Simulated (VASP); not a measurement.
Set up this calculation in VASP 6.6.1, as the native input.

```
Task                   : relaxation of cell and atoms
Functional             : PBE
Potentials or basis    : VASP PAW PBE potentials, release 64 (Si, P)
Cutoff                 : 500 eV
k mesh                 : 5 × 5 × 5
Occupations            : gaussian, width 0.2 eV
Spin                   : no spin polarisation
Dipole correction      : no
Further INCAR settings : ALGO = Normal; EDIFF = 1e-07; IBRION = 2; EDIFFG = -0.08; NSW = 36; ISIF = 3
```

The structure of Si2P lies in POSCAR:

```
Si2P
1.0
    3.9287466400      0.0000000000      0.0000000000
    0.0000000000      3.9287466400      0.0000000000
    0.0000000000      0.0000000000      3.6659855700
Si P
2 1
Direct
    0.0000000000      0.0000000000      0.0000000000
    0.5000000000      0.5000000000      0.0000000000
    0.5000000000      0.5000000000      0.5000000000
```

The cell was generated, and may not be a known phase.

The input as run:

INCAR

```
SYSTEM = Si2P
PREC = Accurate ; ENCUT = 500
EDIFF = 1E-7 ; ISMEAR = 0
SIGMA = 0.2 ; LREAL = .FALSE.
LASPH = .TRUE. ; NELM = 120
ALGO = Normal ; ISIF = 3
LWAVE = .FALSE. ; LCHARG = .FALSE.
GGA = PE ; IBRION = 2
NSW = 36 ; EDIFFG = -0.08
GGA_COMPAT = .FALSE. ; NELMIN = 4
```

KPOINTS

```
Automatic mesh
0
G
  5 5 5
  0 0 0
```

Potentials or basis: VASP PAW PBE potentials, release 64 (Si, P).

Launch:

```console
$ cat potpaw_PBE.64/Si/POTCAR potpaw_PBE.64/P/POTCAR > POTCAR
$ mpirun -np 1 vasp_std > vasp.out
```

Results of the run:

| Quantity | Value |
| --- | --- |
| Relaxed volume | 18.39 Å³/atom |
| Relaxed cell | a = 3.470 Å, b = 3.470 Å, c = 4.582 Å, α = 90.00°, β = 90.00°, γ = 90.00° |
| Space group after relaxing (to 0.1 Å) | P4/mmm (No. 123) |
| Energy gained by relaxing | 1179.6 meV/atom |
| Ionic steps | 11 |
| Pressure after relaxing | -0.1 GPa |
| Band gap on the k mesh | zero (an odd number of electrons rules out a gap without spin polarisation) |

Caveat: a cell axis changed by over 15 % at a fixed basis, so the end point is rough; an odd number of electrons without spin polarisation forces a metal; a magnetic or distorted state may lie lower.

It took 45 s on 1 thread of Intel(R) Xeon(R) Processor (Emerald Rapids), with other jobs on the host, peak memory 0.16 GiB.
